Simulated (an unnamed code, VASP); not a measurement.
**TiO: VASP beside the unnamed code**

File POSCAR:

```
TiO
1.0
    3.0309987015      0.0000000000      0.0000000000
   -1.5154993507      2.6249218743      0.0000000000
    0.0000000000      0.0000000000      3.2377000000
Ti O
1 1
Direct
    0.6666666667      0.3333333333      0.0000000000
    0.0000000000      0.0000000000      0.5000000000
```

Contents of INCAR.step1:

```
  PREC = Accurate
  ENCUT = 600
  ISMEAR = 0
  SIGMA = 0.1
  LREAL = F
  LASPH = T
  NELM = 60
  GGA = PE
  ALGO = Normal
  EDIFF = 1E-4
  LWAVE = T
  LCHARG = F
```

INCAR.step2

```
  PREC = Accurate
  ENCUT = 600
  EDIFF = 1E-6
  ISMEAR = 0
  SIGMA = 0.1
  LREAL = F
  LASPH = T
  NELM = 60
  ALGO = Normal
  ISIF = 3
  LWAVE = F
  LCHARG = F
  METAGGA = R2SCAN
  LMIXTAU = T
  IBRION = 2
  NSW = 80
  EDIFFG = -0.01
  ISTART = 1
```

Contents of KPOINTS:

```
regular mesh
0
Gamma
  18 18 14
```

Input for the unnamed code:

```yaml
crystal:
  lattice:
    - [3.0309987015, 0.0, 0.0]
    - [-1.5154993507, 2.6249218743, 0.0]
    - [0.0, 0.0, 3.2377]
  atoms:
    - { symbol: Ti, position: [0.6666666667, 0.3333333333, 0.0] }
    - { symbol: O, position: [0.0, 0.0, 0.5] }
basis:
  ecutwfc: 500
kpoints:
  mp_grid: { grid: [18, 18, 14] }
hamiltonian:
  xc: r2scan
scf:
  occupations: { method: gaussian, width: 0.1 }
output:
  forces: true
  stress: true
  eigenvalues: true
relax:
  adjacent_minimum: "off"
  f_tol: 0.01
  max_steps: 60
  cell: { stress_tol: 0.05 }
```

Alike in both runs: task relaxation of cell and atoms; functional r2SCAN; k mesh 18 × 18 × 14; occupations gaussian, width 0.1 eV; no spin polarisation.

|  | VASP | unnamed code |
| --- | --- | --- |
| version | VASP 6.6.1 | unnamed code |
| potentials or method | VASP PAW PBE potentials, release 64 (Ti_sv, O) | scalar-relativistic, plane waves, PAW |
| plane-wave cutoff (eV) | 600 | 500 |
| valence electrons in the cell | 18 | 18 |

```tsv
	VASP	unnamed code	unnamed code less VASP
gap on the k mesh at the Fermi level, each at its own relaxed structure (eV)	none	none	-
relaxed volume (Å³/atom)	9.65	9.59	-0.060
relaxed length of the cell vector where the two differ most in proportion (Å)	2.826	2.819	-0.0078
```

VASP's potentials were made for PBE, not for r2SCAN. A gap of «none» marks a metal or a gap that the smearing closes.

Noted on VASP's run: the volume moved by over 15 %.

Time and hardware:

|  | VASP | unnamed code |
| --- | --- | --- |
| wall time | not given | 124 s |
| run on | 1 core | 1 thread |
| processor | Intel Xeon 6975P-C | Intel Xeon Platinum 8488C (Sapphire Rapids) |
| launch command | `mpirun -np 1 vasp_std > vasp.out` | `dft run input.yaml --threads 1 --pin off --max-ram 2560MiB --backend cpu --events-out ev --progress --plain --runs-dir out` |

Each run was timed once on a shared host, so it is rough. The unnamed code's time covers its whole relaxation, of 8 steps. The unnamed code was a development build. These times show the scale of the cost.
